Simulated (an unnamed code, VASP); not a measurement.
Zr2Os: VASP beside the unnamed code

Contents of INCAR:

```
ALGO = Fast
EDIFF = 1E-6
EDIFFG = -0.04
ENCUT = 600
GGA = PE
IBRION = 2
ISIF = 3
ISMEAR = 0
LASPH = T
LCHARG = F
LREAL = F
LWAVE = F
NELM = 60
NSW = 90
PREC = Accurate
SIGMA = 0.1
```

Contents of KPOINTS:

```
k-points
0
Gamma
  4 4 4
```

Contents of POSCAR:

```
Zr2Os
1.0
    4.5868925200      0.0000000000      0.0000000000
    0.0000000000      4.5868925200      0.0000000000
    0.0000000000      0.0000000000      4.5868925200
Zr Os
4 2
Direct
    0.2500000000      0.2500000000      0.2500000000
    0.2500000000      0.7500000000      0.7500000000
    0.7500000000      0.7500000000      0.2500000000
    0.7500000000      0.2500000000      0.7500000000
    0.0000000000      0.0000000000      0.0000000000
    0.5000000000      0.5000000000      0.5000000000
```

Input for the unnamed code:

```yaml
crystal:
  lattice:
    - [4.58689252, 0.0, 0.0]
    - [0.0, 4.58689252, 0.0]
    - [0.0, 0.0, 4.58689252]
  atoms:
    - { symbol: Zr, position: [0.25, 0.25, 0.25] }
    - { symbol: Zr, position: [0.25, 0.75, 0.75] }
    - { symbol: Zr, position: [0.75, 0.75, 0.25] }
    - { symbol: Zr, position: [0.75, 0.25, 0.75] }
    - { symbol: Os, position: [0.0, 0.0, 0.0] }
    - { symbol: Os, position: [0.5, 0.5, 0.5] }
basis:
  ecutwfc: 420
kpoints:
  mp_grid: { grid: [4, 4, 4] }
hamiltonian:
  xc: pbe
scf:
  occupations: { method: gaussian, width: 0.1 }
  lower_state_search: "off"
output:
  forces: true
  stress: true
  eigenvalues: true
relax:
  adjacent_minimum: "off"
  f_tol: 0.04
  max_steps: 70
  cell: { stress_tol: 0.4 }
```

Change from the starting cell: species swapped into the Au2S type (Pn-3m, No. 224).

Alike in both runs: task relaxation of cell and atoms; functional PBE; k mesh 4 × 4 × 4; occupations gaussian, width 0.1 eV; no spin polarisation.

|  | VASP | unnamed code |
| --- | --- | --- |
| version | VASP 6.6.1 | unnamed code |
| potentials or method | VASP PAW PBE potentials, release 64 (Zr_sv, Os), cutoff 600 eV | scalar-relativistic, plane waves, PAW |
| valence electrons in the cell | 64 | 80 |

```tsv
	VASP	unnamed code	unnamed code less VASP
gap on the k mesh at the Fermi level, each at its own relaxed structure (eV)	none	none	-
relaxed volume (Å³/atom)	30.23	30.25	+0.022
relaxed length of the cell vector where the two differ most in proportion (Å)	5.660	5.662	+0.0014
```

A gap of «none» marks a metal or a gap that the smearing closes. VASP's potentials hold 64 valence electrons a cell and the unnamed code's 80, so a difference there can come from the potentials and not from the codes.

Neither program's run includes spin-orbit coupling. Noted on VASP's run: the volume moved by over 15 %.

Time and hardware:

- unnamed code: 42 s of wall time on 1 thread of an Arm Neoverse V1, started by `dft run input.yaml --threads 1 --pin off --max-ram 2048MiB --backend cpu --events-out ev --progress --plain --runs-dir out`.

Each run was timed once on a shared host, so it is rough. The unnamed code's time covers its whole relaxation, of 10 steps. The unnamed code was a development build.
